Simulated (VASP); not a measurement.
# Li2InSn7Ru2 (a cell with a defect) in VASP: single point with PBE

Aim: the single point of Li2InSn7Ru2 (a cell with a defect) with PBE.

Program: VASP 6.6.1. These are calculated values, not measurements. Logs are shortened: lines on timing, memory, paths and dates and some standing lists are left out, and cuts for length are marked.

## Step 1: The cell of the first run

The cell holds a defect, 12 atoms: a = 6.683 Å, b = 6.876 Å, c = 7.511 Å, α = 62.64°, β = 63.30°, γ = 89.19°.

## Step 2: Single point, PBE

INCAR

```
SYSTEM = Li2InSn7Ru2
ALGO = Normal
EDIFF = 1E-6
ENCUT = 650
GGA = PE
GGA_COMPAT = .FALSE.
ISIF = 2
ISMEAR = 1
LASPH = .TRUE.
LCHARG = .TRUE.
LELF = .TRUE.
LREAL = .FALSE.
LVHAR = .TRUE.
LWAVE = .FALSE.
NBANDS = 84
NELM = 120
PREC = Accurate
SIGMA = 0.15
```

KPOINTS

```
k-points
0
G
  3 3 3
  0 0 0
```

POSCAR

```
Li2InSn7Ru2
1.0
    0.0479640000      6.6829910000      0.0092180000
    6.8757450000      0.0479640000      0.0196010000
    3.4453340000      3.3577080000     -5.7675520000
Sn In Ru Li
7 1 2 2
Direct
    0.7104125669      0.5262301995      0.2633922020
    0.0402053072      0.2639236526      0.2432428490
    0.2014866167      0.6619095104      0.2904841416
    0.7696369761      0.2967888952      0.7385540473
    0.9650404829      0.8292749161      0.6945671857
    0.4695800121      0.9700410405      0.7277779833
    0.3082340282      0.5180735574      0.6877217685
    0.4912175905      0.9880379777      0.2933495140
    0.2535913876      0.2563261297      0.5080458492
    0.7550868211      0.7467109163      0.4827886547
   -0.0538889298      0.0206241417      1.0056532660
    0.4965814751      0.5816289953      1.0253131654
```

Potentials or basis: VASP PAW PBE potentials, release 64 (Sn_d, In_d, Ru_pv, Li_sv).

The run is started by

```bash
$ cat potpaw_PBE.64/Sn_d/POTCAR potpaw_PBE.64/In_d/POTCAR potpaw_PBE.64/Ru_pv/POTCAR potpaw_PBE.64/Li_sv/POTCAR > POTCAR
$ mpirun -np 1 vasp_std > vasp.out
```

OUTCAR:

```text
SYSTEM = Li2InSn7Ru2
   EDIFF = 1E-6
   ENCUT = 650
   GGA = PE
   ISIF = 2
   ISMEAR = 1
   LASPH = .TRUE.
   LREAL = .FALSE.
   NELM = 120
   PREC = Accurate

 ion  position               nearest neighbor table
   1  0.710  0.526  0.263-  12 2.65  10 2.80   2 2.82   9 2.85  11 3.02   7 3.09   5 3.30   4 3.38
                             3 3.46   6 3.50   8 3.54   3 3.54   8 3.87
   2  0.040  0.264  0.243-   1 2.82   9 2.91  12 3.03   5 3.14   3 3.18   7 3.22  10 3.28   4 3.45
                             6 3.59   8 3.61
   3  0.201  0.662  0.290-  12 2.37   9 2.62  10 2.86   8 3.00   7 3.09   4 3.11   2 3.18   6 3.26
                             5 3.45   1 3.46   1 3.54
   4  0.770  0.297  0.739-  11 2.75  10 2.82   9 2.99   6 3.08   3 3.11   8 3.22   1 3.38   2 3.45
                             7 3.52   5 3.55   7 3.72   5 3.72
   5  0.965  0.829  0.695-  10 2.77  12 2.85   9 2.87   7 3.11  11 3.12   2 3.14   8 3.19   1 3.30
                             6 3.37   3 3.45   4 3.55   6 3.67   4 3.72
   6  0.470  0.970  0.728-  12 2.65   9 2.78  10 2.96   4 3.08   8 3.14   3 3.26   5 3.37   7 3.49
                             1 3.50   2 3.59   5 3.67
   7  0.308  0.518  0.688-  10 2.75   9 2.81   8 2.96   1 3.09   3 3.09   5 3.11   2 3.22   6 3.49
                             4 3.52   4 3.72
   8  0.491  0.988  0.293-  11 2.76  10 2.81   7 2.96   9 2.98   3 3.00   6 3.14   5 3.19   4 3.22
                             1 3.54   2 3.61   1 3.87
   9  0.254  0.256  0.508-   3 2.62   6 2.78   7 2.81   1 2.85  12 2.85   5 2.87  11 2.91   2 2.91
                             8 2.98   4 2.99
  10  0.755  0.747  0.483-   7 2.75   5 2.77  11 2.79   1 2.80   8 2.81   4 2.82   3 2.86   6 2.96
                             2 3.28
  11  0.946  0.021  0.006-   4 2.75   8 2.76  10 2.79   9 2.91   1 3.02   5 3.12
  12  0.497  0.582  0.025-   3 2.37   6 2.65   1 2.65   9 2.85   5 2.85   2 3.03

  LATTYP: Found a triclinic cell.
 ALAT       =     7.5548530584
 B/A-ratio  =     1.5306691677
 C/A-ratio  =     0.8846193861
 COS(alpha) =     0.0027434903
 COS(beta)  =     0.4508513221
 COS(gamma) =     0.7691497591

  Lattice vectors:

 A1 = (  -3.4783750000,  -3.3732470000,  -5.7963710000)
 A2 = (  -0.0330410000,  -0.0155390000, -11.5639230000)
 A3 = (  -0.0479640000,  -6.6829910000,  -0.0092180000)

Analysis of symmetry for initial positions (statically):
=====================================================================
 Subroutine PRICEL returns:
 Original cell was already a primitive cell.

 Routine SETGRP: Setting up the symmetry group for a
 triclinic supercell.

 Subroutine GETGRP returns: Found  1 space group operations
 (whereof  1 operations were pure point group operations)
 out of a pool of  2 trial point group operations.

The static configuration has the point symmetry C_1 .

Analysis of symmetry for dynamics (positions and initial velocities):
=====================================================================
 Subroutine PRICEL returns:
 Original cell was already a primitive cell.

 Routine SETGRP: Setting up the symmetry group for a
 triclinic supercell.

 Subroutine GETGRP returns: Found  1 space group operations
 (whereof  1 operations were pure point group operations)
 out of a pool of  2 trial point group operations.

The dynamic configuration has the point symmetry C_1 .

 Subroutine INISYM returns: Found  1 space group operations
 (whereof  1 operations are pure point group operations),
 and found     1 'primitive' translations

----------------------------------------------------------------------------------------

                                     Primitive cell

  volume of cell :     265.6683

  direct lattice vectors                    reciprocal lattice vectors
     0.047964000  6.682991000  0.009218000    -0.001289011  0.149523845  0.086278605
     6.875745000  0.047964000  0.019601000     0.145201541 -0.001160823  0.086062527
     3.445334000  3.357708000 -5.767552000     0.000491407  0.000235032 -0.172953408

  length of vectors
     6.683169474  6.875940230  7.510604866     0.172635568  0.168794530  0.172954265

  position of ions in fractional coordinates (direct lattice)
     0.710412567  0.526230199  0.263392202
     0.040205307  0.263923653  0.243242849
     0.201486617  0.661909510  0.290484142
     0.769636976  0.296788895  0.738554047
     0.965040483  0.829274916  0.694567186
     0.469580012  0.970041040  0.727777983
     0.308234028  0.518073557  0.687721768
     0.491217590  0.988037978  0.293349514
     0.253591388  0.256326130  0.508045849
     0.755086821  0.746710916  0.482788655
     0.946111070  0.020624142  0.005653266
     0.496581475  0.581628995  0.025313165

  ion indices of the primitive-cell ions
   primitive index   ion index
                 1           1
                 2           2
                 3           3
                 4           4
                 5           5
                 6           6
                 7           7
                 8           8
                 9           9
                10          10
                11          11
                12          12

----------------------------------------------------------------------------------------

 KPOINTS: k-points

Automatic generation of k-mesh.
 Grid dimensions read from file:
 generate k-points for:    3    3    3

 Generating k-lattice:

  Cartesian coordinates                     Fractional coordinates (reciprocal lattice)
    -0.000429670  0.049841282  0.028759535     0.333333333  0.000000000  0.000000000
     0.048400514 -0.000386941  0.028687509    -0.000000000  0.333333333 -0.000000000
     0.000163802  0.000078344 -0.057651136     0.000000000  0.000000000  0.333333333

  Length of vectors
     0.057545189  0.056264843  0.057651422

  Shift w.r.t. Gamma in fractional coordinates (k-lattice)
     0.000000000  0.000000000  0.000000000

 Subroutine IBZKPT returns following result:
 ===========================================

 Found     14 irreducible k-points:

 Following reciprocal coordinates:
            Coordinates               Weight
  0.000000  0.000000  0.000000      1.000000
  0.333333 -0.000000  0.000000      2.000000
 -0.000000  0.333333  0.000000      2.000000
  0.333333  0.333333 -0.000000      2.000000
 -0.333333  0.333333  0.000000      2.000000
 -0.000000  0.000000  0.333333      2.000000
  0.333333 -0.000000  0.333333      2.000000
 -0.333333  0.000000  0.333333      2.000000
  0.000000  0.333333  0.333333      2.000000
  0.333333  0.333333  0.333333      2.000000
 -0.333333  0.333333  0.333333      2.000000
 -0.000000 -0.333333  0.333333      2.000000
  0.333333 -0.333333  0.333333      2.000000
 -0.333333 -0.333333  0.333333      2.000000
   k-points           NKPTS =     14   k-points in BZ     NKDIM =     14   number of bands    NBANDS=     84
   number of dos      NEDOS =    301   number of ions     NIONS =     12
   total plane-waves  NPLWV = 215040
   dimension x,y,z NGX =    56 NGY =   60 NGZ =   64
   dimension x,y,z NGXF=   112 NGYF=  120 NGZF=  128
   ions per type =               7   1   2   2
   NGX,Y,Z   is equivalent  to a cutoff of  13.93, 14.51, 14.17 a.u.
   NGXF,Y,Z  is equivalent  to a cutoff of  27.86, 29.01, 28.33 a.u.
 SYSTEM =  Li2InSn7Ru2
   PREC   = accura    normal or accurate (medium, high low for compatibility)
   ISTART =      0    job   : 0-new  1-cont  2-samecut
   ICHARG =      2    charge: 1-file 2-atom 10-const
   ISPIN  =      1    spin polarized calculation?
   LNONCOLLINEAR =      F non collinear calculations
   LSORBIT =      F    spin-orbit coupling
   LASPH  =      T    aspherical Exc in radial PAW
   ENCUT  =  650.0 eV  47.77 Ry    6.91 a.u.  13.89 14.29 15.61*2*pi/ulx,y,z
   NELM   =    120;   NELMIN=  2; NELMDL= -5     # of ELM steps
   EDIFF  = 0.1E-05   stopping-criterion for ELM
   LREAL  =      F    real-space projection
   EDIFFG = 0.1E-04   stopping-criterion for IOM
   NSW    =      0    number of steps for IOM
   IBRION =     -1    ionic relax: 0-MD 1-quasi-New 2-CG
   NFREE  =      0    steps in history (QN), initial steepest desc. (CG)
   ISIF   =      2    stress and relaxation
   ISYM   =      2    0-nonsym 1-usesym 2-fastsym
   POTIM  = 0.5000    time-step for ionic-motion
   TEBEG  =    0.0;   TEEND  =   0.0 temperature during run
   PSTRESS=    0.0 pullay stress
   NELECT =     145.0000    total number of electrons
   NUPDOWN=      -1.0000    fix difference up-down
   EMIN   =  10.00;   EMAX   =-10.00  energy-range for DOS
   EFERMI =   0.00;   METHOD = LEGACY
   ISMEAR =     1;   SIGMA  =   0.15  broadening in eV -4-tet -1-fermi 0-gaus
   EFERMI_NEDOS =   21; number of points for ismear=-14 and -15
   IALGO  =     38    algorithm
   IMIX   =      4    mixing-type and parameters
     AMIX     =   0.40;   BMIX     =  1.00
     AMIX_MAG =   1.60;   BMIX_MAG =  1.00
  volume/ion in A,a.u.               =      22.14       149.40
  Fermi-wavevector in a.u.,A,eV,Ry     =   1.337881  2.528229 24.353426  1.789926
  Thomas-Fermi vector in A             =   2.466395
   LORBIT       =      0    0 simple, 1 ext, 2 COOP (PROOUT), +10 PAW based schemes
   GGA     = PE    functional components
   LHFCALC =     F    Hartree Fock is set to
   AEXX    =    0.0000 exact exchange contribution
   IVDW    =     0    specifies the selected vdW correction
   LEPSILON=     F    determine dielectric tensor
   LRPA    =     F    only Hartree local field effects (RPA)
 non-spin polarized calculation
 Methfessel and Paxton  Order N= 1 SIGMA  =   0.15
  energy-cutoff  :      650.00
  volume of cell :      265.67
 maximum number of plane-waves:     10029
   NGX = 27   NGY = 29   NGZ = 31

 number of electron     144.9999997 magnetization

 Free energy of the ion-electron system (eV)
  ---------------------------------------------------
  ext. energy  EPLUGINS =         0.00000000
  ---------------------------------------------------
  free energy    TOTEN  =       -52.75783789 eV

  energy without entropy =      -52.76148697  energy(sigma->0) =      -52.75905425

 E-fermi :   7.7374     XC(G=0): -10.5172

 val. band max:        7.7348852366   @ k =  -0.0000   0.3333   0.0000
 cond. band min:       7.7528211379   @ k =   0.0000   0.0000   0.0000
 fundamental gap:      0.0179359013
 Fermi energy:         7.7374440761

 k-point     1 :       0.0000    0.0000    0.0000
  band No.  band energies     occupation
      1     -38.5252      2.00000
      2     -38.3749      2.00000
      3     -34.2655      2.00000
      4     -34.2162      2.00000
      5     -34.1897      2.00000
      6     -34.1315      2.00000
[... 76 lines left out ...]
     83      11.7258      0.00000
     84      12.1923      0.00000

 k-point     2 :       0.3333   -0.0000    0.0000
  band No.  band energies     occupation
      1     -38.5252      2.00000
      2     -38.3749      2.00000
      3     -34.2655      2.00000
      4     -34.2162      2.00000
      5     -34.1897      2.00000
      6     -34.1315      2.00000
[... 1033 lines left out ...]
     83      11.2525      0.00000
     84      11.7460      0.00000

 k-point    14 :      -0.3333   -0.3333    0.3333
  band No.  band energies     occupation
      1     -38.5251      2.00000
      2     -38.3749      2.00000
      3     -34.2655      2.00000
      4     -34.2162      2.00000
      5     -34.1897      2.00000
      6     -34.1315      2.00000
[... 76 lines left out ...]
     83      11.3204      0.00000
     84      11.4409      0.00000

------------------------ aborting loop because EDIFF is reached ----------------------------------------

  FORCE on cell =-STRESS in cart. coord.  units (eV):
  Direction    XX          YY          ZZ          XY          YZ          ZX
  --------------------------------------------------------------------------------------
  -------------------------------------------------------------------------------------
  Total       -0.9927170      1.8982123     -0.6219124     -2.9047887     -0.3370385      0.0602786
  in kB       -5.9868208     11.4476305     -3.7505936    -17.5180339     -2.0325926      0.3635249
  external PRESSURE =       0.5700720 kB  Pullay stress =       0.0000000 kB

 VOLUME and BASIS-vectors are now :
 -----------------------------------------------------------------------------
  energy-cutoff  :      650.00
  volume of cell :      265.67
      direct lattice vectors                 reciprocal lattice vectors
     0.047964000  6.682991000  0.009218000    -0.001289011  0.149523845  0.086278605
     6.875745000  0.047964000  0.019601000     0.145201541 -0.001160823  0.086062527
     3.445334000  3.357708000 -5.767552000     0.000491407  0.000235032 -0.172953408

 POSITION                                       TOTAL-FORCE (eV/Angst)
 -----------------------------------------------------------------------------------
      4.55977      5.65731     -1.50227         0.434769     -0.049499     -0.217126
      2.65465      1.09809     -1.39737        -1.287967      0.434667     -0.226518
      5.56160      2.35364     -1.66055         1.934360     -1.810699     -0.167005
      4.62213      7.63756     -4.24674         0.168938      0.001940      0.226816
      8.14119      8.82129     -3.98080         0.152549      0.238843     -0.082405
      9.19972      5.62839     -4.17416         0.373117     -0.180568      0.461337
      5.94636      4.39394     -3.95348        -0.566506      0.266806     -1.076429
      7.82774      4.31517     -1.66801         1.172141      0.104975      0.541566
      3.52498      3.41291     -2.92282        -0.983679     -0.357189     -0.130710
      6.83378      6.70312     -2.76291         0.365909      0.246659     -0.429155
      0.20666      6.34282     -0.02348        -0.166208      0.651953      0.115121
      4.11016      3.43154     -0.13002        -1.597422      0.452112      0.984508
 -----------------------------------------------------------------------------------
    total drift:                                0.000218     -0.001073      0.000582

  FREE ENERGIE OF THE ION-ELECTRON SYSTEM (eV)
  ---------------------------------------------------
  free  energy   TOTEN  =       -52.7578378902 eV

  energy  without entropy=      -52.7614869671  energy(sigma->0) =      -52.75905425
```

It took 22 min on 1 thread of Intel Xeon 8259CL, shared host; peak memory 0.75 GiB.

Results:

| Quantity | Value |
| --- | --- |
| Free energy | -52.7578 eV |
| Pressure | 0.1 GPa |
| Largest force | 2.655 eV/Å |
| Band gap on the k mesh | zero (an odd number of electrons rules out a gap without spin polarisation) |

Forces in eV/Å, atoms in the order of the input:
```
Sn   0.435 -0.049 -0.217
Sn  -1.288  0.435 -0.227
Sn   1.934 -1.811 -0.167
Sn   0.169  0.002  0.227
Sn   0.153  0.239 -0.082
Sn   0.373 -0.181  0.461
Sn  -0.567  0.267 -1.076
In   1.172  0.105  0.542
Ru  -0.984 -0.357 -0.131
Ru   0.366  0.247 -0.429
Li  -0.166  0.652  0.115
Li  -1.597  0.452  0.985
```

Caveat: the k points lie up to 0.36 Å⁻¹ apart, too coarse for converged energies and pressures of a metal; spin-orbit coupling is left out, which moves the levels of the heavy elements.
